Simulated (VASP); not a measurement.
# YbN (F-43m) in VASP: single point with PBE+U

Aim: the single point of YbN with PBE+U.

Everything below comes from runs of VASP 6.6.1. Logs are shortened: lines on timing, memory, paths and dates and some standing lists are left out, and cuts for length are marked.

## Step 1: The cell of the first run

It takes space group F-43m (No. 216, cubic). The conventional cell has a = 5.162 Å, b = 5.162 Å, c = 5.162 Å, α = 90.00°, β = 90.00°, γ = 90.00°. Yb (site symmetry -43m) has 4 N at 2.24 Å within 3.0 Å. N (site symmetry -43m) has 4 Yb at 2.24 Å within 3.0 Å.

## Step 2: Single point, PBE+U, collinear spin, antiferromagnetic start

File INCAR:

```
SYSTEM = YbN
  PREC = Accurate
  ENCUT = 520
  EDIFF = 1E-7
  ISMEAR = 0
  SIGMA = 0.05
  LREAL = .FALSE.
  LASPH = .TRUE.
  NELM = 150
  ALGO = Normal
  ISIF = 2
  LWAVE = .FALSE.
  LCHARG = .FALSE.
  ISPIN = 2
  MAGMOM = 1 -1 0 0
  LORBIT = 11
  LMAXMIX = 6
  LDAU = .TRUE.
  LDAUTYPE = 2
  LDAUL = 3 -1
  LDAUU = 6 0
  LDAUJ = 0 0
  LDAUPRINT = 1
  GGA = PE
  NBANDS = 41
```

File KPOINTS:

```
regular mesh
0
G
  8 8 4
  0 0 0
```

File POSCAR:

```
YbN
1.0
    0.0000000000      2.5811819695      2.5811819695
    2.5811819695      0.0000000000      2.5811819695
    5.1623639390      5.1623639390      0.0000000000
Yb N
2 2
Direct
    0.0000000000      0.0000000000      0.0000000000
    0.0000000000      0.0000000000      0.5000000000
    0.2500000000      0.2500000000      0.1250000000
    0.2500000000      0.2500000000      0.6250000000
```

Potentials or basis: VASP PAW PBE potentials, release 64 (Yb, N).

Run with:

```bash
$ cat potpaw_PBE.64/Yb/POTCAR potpaw_PBE.64/N/POTCAR > POTCAR
$ mpirun -np 1 vasp_std > vasp.out
```

OUTCAR:

```text
SYSTEM = YbN
   PREC = Accurate
   ENCUT = 520
   EDIFF = 1E-7
   ISMEAR = 0
   LREAL = .FALSE.
   LASPH = .TRUE.
   NELM = 150
   ISIF = 2
   ISPIN = 2
   LORBIT = 11
   GGA = PE

 ion  position               nearest neighbor table
   1  0.000  0.000  0.000-   3 2.24   4 2.24   3 2.24   3 2.24   2 3.65   2 3.65   2 3.65   2 3.65
                             2 3.65   2 3.65
   2  0.000  0.000  0.500-   4 2.24   3 2.24   4 2.24   4 2.24   1 3.65   1 3.65   1 3.65   1 3.65
                             1 3.65   1 3.65
   3  0.250  0.250  0.125-   1 2.24   1 2.24   1 2.24   2 2.24
   4  0.250  0.250  0.625-   2 2.24   2 2.24   1 2.24   2 2.24

  LATTYP: Found a trigonal (rhomboedric) cell.
 ALAT       =     6.3225787585
 COS(alpha) =     0.8333333333

  Lattice vectors:

 A1 = (   5.1623639390,   2.5811819695,  -2.5811819695)
 A2 = (   2.5811819695,   2.5811819695,  -5.1623639390)
 A3 = (   2.5811819695,   5.1623639390,  -2.5811819695)

Analysis of symmetry for initial positions (statically):
=====================================================================
 Subroutine PRICEL returns following result:

  LATTYP: Found a face centered cubic cell.
 ALAT       =     5.1623639390
[... 12 lines left out ...]
 Subroutine GETGRP returns: Found  6 space group operations
 (whereof  6 operations were pure point group operations)
 out of a pool of 12 trial point group operations.

The static configuration has the point symmetry C_3v.

Analysis of symmetry for dynamics (positions and initial velocities):
=====================================================================
 Subroutine PRICEL returns following result:

  LATTYP: Found a face centered cubic cell.
 ALAT       =     5.1623639390
[... 279 lines left out ...]
  o =  1.0044  v =  0.0000  0.0000  0.0000  0.0000  0.0000  0.0000  0.0000  0.0714 -0.0000  0.3011 -0.0666 -0.5455  0.7493 -0.2021      0.0000  0.0000  0.0000  0.0000  0.0000  0.0000  0.0000  0.0000  0.0000  0.0000  0.0000  0.0000  0.0000  0.0000
  o =  1.0044  v =  0.0000  0.0000  0.0000  0.0000  0.0000  0.0000  0.0000 -0.5103  0.0000  0.5573  0.2397  0.3220  0.2082  0.4739      0.0000  0.0000  0.0000  0.0000  0.0000  0.0000  0.0000  0.0000  0.0000  0.0000  0.0000  0.0000  0.0000  0.0000
  o =  1.0069  v =  0.2268  0.8678  0.1757  0.2869  0.1757 -0.0000 -0.2268  0.0000  0.0000  0.0000  0.0000  0.0000  0.0000  0.0000      0.0000  0.0000  0.0000  0.0000  0.0000  0.0000  0.0000  0.0000  0.0000  0.0000  0.0000  0.0000  0.0000  0.0000
  o =  1.0071  v =  0.0000  0.0000  0.0000  0.0000  0.0000  0.0000  0.0000  0.3536 -0.0000 -0.4564 -0.0000  0.4564  0.5774  0.3536      0.0000  0.0000  0.0000  0.0000  0.0000  0.0000  0.0000  0.0000  0.0000  0.0000  0.0000  0.0000  0.0000  0.0000
  o =  1.0077  v =  0.0000  0.0000  0.0000  0.0000  0.0000  0.0000  0.0000 -0.1874 -0.9119 -0.1451 -0.2370 -0.1451 -0.0000  0.1874      0.0000  0.0000  0.0000  0.0000  0.0000  0.0000  0.0000  0.0000  0.0000  0.0000  0.0000  0.0000  0.0000  0.0000

 number of electron      58.0000011 magnetization       0.0000000

 Free energy of the ion-electron system (eV)
  ---------------------------------------------------
  ext. energy  EPLUGINS =         0.00000000
  ---------------------------------------------------
  free energy    TOTEN  =       -25.56264701 eV

  energy without entropy =      -25.56264701  energy(sigma->0) =      -25.56264701

 E-fermi :   1.7392     XC(G=0): -10.7544

 val. band max:        1.3538264222   @ k =   0.5000   0.0000   0.0000
 cond. band min:       2.1312998655   @ k =   0.0000   0.0000   0.0000
 fundamental gap:      0.7774734432
 Fermi energy:         1.7391548394

 spin component 1

 k-point     1 :       0.0000    0.0000    0.0000
  band No.  band energies     occupation
      1     -50.3943      1.00000
      2     -49.9651      1.00000
      3     -22.5103      1.00000
      4     -22.5103      1.00000
      5     -22.0957      1.00000
      6     -22.0957      1.00000
[... 2105 lines left out ...]
     40      11.1448      0.00000
     41      11.2405      0.00000

 [... further k-points ...]

------------------------ aborting loop because EDIFF is reached ----------------------------------------

  FORCE on cell =-STRESS in cart. coord.  units (eV):
  Direction    XX          YY          ZZ          XY          YZ          ZX
  --------------------------------------------------------------------------------------
  -------------------------------------------------------------------------------------
  Total       -0.7888127     -0.7888127     -0.7888127      0.1548535     -0.1548535     -0.1548535
  in kB      -18.3725142    -18.3725142    -18.3725142      3.6067470     -3.6067470     -3.6067470
  external PRESSURE =     -18.3725142 kB  Pullay stress =       0.0000000 kB

 VOLUME and BASIS-vectors are now :
 -----------------------------------------------------------------------------
  energy-cutoff  :      520.00
  volume of cell :       68.79
      direct lattice vectors                 reciprocal lattice vectors
     0.000000000  2.581181969  2.581181969    -0.193709706  0.193709706  0.193709706
     2.581181969  0.000000000  2.581181969     0.193709706 -0.193709706  0.193709706
     5.162363939  5.162363939  0.000000000     0.096854853  0.096854853 -0.096854853

 POSITION                                       TOTAL-FORCE (eV/Angst)
 -----------------------------------------------------------------------------------
      0.00000      0.00000      0.00000         0.155589      0.155589     -0.155589
      2.58118      2.58118      0.00000         0.155589      0.155589     -0.155589
      1.29059      1.29059      1.29059        -0.155589     -0.155589      0.155589
      3.87177      3.87177      1.29059        -0.155589     -0.155589      0.155589
 -----------------------------------------------------------------------------------
    total drift:                                0.000030      0.000030     -0.000047

  FREE ENERGIE OF THE ION-ELECTRON SYSTEM (eV)
  ---------------------------------------------------
  free  energy   TOTEN  =       -25.5626470115 eV

  energy  without entropy=      -25.5626470115  energy(sigma->0) =      -25.56264701

 total charge

# of ion       s       p       d       f       tot
--------------------------------------------------
    1        2.195   6.118   0.751  13.101  22.165
    2        2.195   6.118   0.751  13.101  22.165
    3        1.252   2.447   0.000   0.000   3.699
    4        1.252   2.447   0.000   0.000   3.699
--------------------------------------------------
tot          6.894  17.131   1.501  26.202  51.727

 magnetization (x)

# of ion       s       p       d       f       tot
--------------------------------------------------
    1        0.002  -0.007   0.008   0.950   0.953
    2       -0.002   0.007  -0.008  -0.950  -0.953
    3        0.000   0.023   0.000   0.000   0.023
    4       -0.000  -0.023   0.000   0.000  -0.023
--------------------------------------------------
tot          0.000   0.000   0.000   0.000   0.000
```

OSZICAR:

```text
N       E                     dE             d eps       ncg     rms          rms(c)
DAV:   1     0.480823914627E+03    0.48082E+03   -0.19439E+04  8991   0.100E+04
DAV:   2     0.773936506404E+02   -0.40343E+03   -0.36990E+03  8697   0.124E+03
[... 12 lines left out ...]
DAV:  73    -0.255626461905E+02   -0.65240E-06   -0.23790E-06  8676   0.638E-02    0.208E-01
DAV:  74    -0.255626463019E+02   -0.11136E-06   -0.11974E-06  8068   0.160E-02    0.155E-01
DAV:  75    -0.255626470806E+02   -0.77872E-06   -0.11841E-06  8564   0.355E-02    0.894E-02
DAV:  76    -0.255626476882E+02   -0.60761E-06   -0.86863E-06 10278   0.328E-02    0.165E-01
DAV:  77    -0.255626472983E+02    0.38992E-06   -0.13001E-06  7979   0.386E-02    0.620E-02
DAV:  78    -0.255626470179E+02    0.28037E-06   -0.17730E-06  8951   0.370E-02    0.453E-02
DAV:  79    -0.255626470115E+02    0.64156E-08   -0.31593E-07  5752   0.151E-02
   1 F= -.25562647E+02 E0= -.25562647E+02  d E =-.653119E-29  mag=     0.0000
```

stdout:

```text
POSCAR found type information on POSCAR YbN
 POSCAR found :  2 types and       4 ions
 scaLAPACK will be used
 LDA part: xc-table for (Slater+PW92), standard interpolation
 -----------------------------------------------------------------------------
|                                                                             |
|           W    W    AA    RRRRR   N    N  II  N    N   GGGG   !!!           |
|           W    W   A  A   R    R  NN   N  II  NN   N  G    G  !!!           |
|           W    W  A    A  R    R  N N  N  II  N N  N  G       !!!           |
|           W WW W  AAAAAA  RRRRR   N  N N  II  N  N N  G  GGG   !            |
|           WW  WW  A    A  R   R   N   NN  II  N   NN  G    G                |
|           W    W  A    A  R    R  N    N  II  N    N   GGGG   !!!           |
|                                                                             |
|     Your reciprocal lattice and k-lattice belong to different lattice       |
|     classes:                                                                |
|                                                                             |
|        The reciprocal lattice is rhombohedral (trigonal),                   |
|        whereas your k-lattice is body-centered cubic.                       |
|                                                                             |
|     Results are often still useful ...                                      |
|                                                                             |
 -----------------------------------------------------------------------------

 POSCAR, INCAR and KPOINTS ok, starting setup
 FFT: planning ... GRIDC
 FFT: planning ... GRID_SOFT
 FFT: planning ... GRID
 WAVECAR not read
 entering main loop
```

It took 11 min on 1 thread of Intel Xeon 6975P-C (Granite Rapids), shared host; peak memory 0.34 GiB.

Results:

| Property | Result |
| --- | --- |
| Free energy | -25.5626 eV |
| Pressure | -1.8 GPa |
| Band gap on the k mesh | 0.78 eV |
| Net moment | 0.00 μB per cell |
| Site moments | Yb +0.95, -0.95; N +0.02, -0.02 μB |
| Valence electrons inside the program's atomic spheres | Yb 22.16; N 3.70 |

Levels at points of the mesh, in eV from the valence-band top:
Spin up:
| k point | band 27 | band 28 | band 29 | band 30 | band 31 | band 32 |
| --- | --- | --- | --- | --- | --- | --- |
| (0.00, 0.00, 0.00) | -1.46 | -1.07 | -1.07 | 0.78 | 2.00 | 4.85 |
| (0.50, 0.00, 0.00) | -0.98 | -0.19 | 0.00 | 0.85 | 2.45 | 4.74 |
| (0.00, 0.00, 0.50) | -1.30 | -1.22 | -1.22 | 0.78 | 4.09 | 4.11 |
| (0.50, 0.00, 0.50) | -0.78 | -0.63 | -0.61 | 0.83 | 3.21 | 3.23 |
Spin down:
```tsv
k point	band 25	band 26	band 27	band 28	band 29	band 30	band 31	band 32	band 33	band 34
(0.00, 0.00, 0.00)	-1.54	-1.54	-1.46	-1.07	-1.07	0.78	2.00	4.85	6.22	6.22
(0.50, 0.00, 0.00)	-1.96	-1.06	-0.98	-0.19	0.00	0.85	2.45	4.74	5.50	6.44
(0.00, 0.00, 0.50)	-2.13	-1.30	-1.30	-1.22	-1.22	0.78	4.09	4.11	5.70	5.70
(0.50, 0.00, 0.50)	-2.21	-0.82	-0.78	-0.63	-0.61	0.83	3.21	3.23	5.43	5.49
```

Eigenvalues of the final occupation matrices:
| site | spin | trace | eigenvalues |
| --- | --- | --- | --- |
| site 1 f | 1 | 7.03 | 1.00 1.00 1.00 1.00 1.00 1.01 1.01 |
| site 1 f | 2 | 6.08 | 0.06 1.00 1.00 1.00 1.00 1.00 1.01 |
| site 2 f | 1 | 6.08 | 0.06 1.00 1.00 1.00 1.00 1.00 1.01 |
| site 2 f | 2 | 7.03 | 1.00 1.00 1.00 1.00 1.00 1.01 1.01 |

Caveat: spin-orbit coupling is left out, which moves the levels of the heavy elements. The state reached can hang on the start; a lower one may exist.
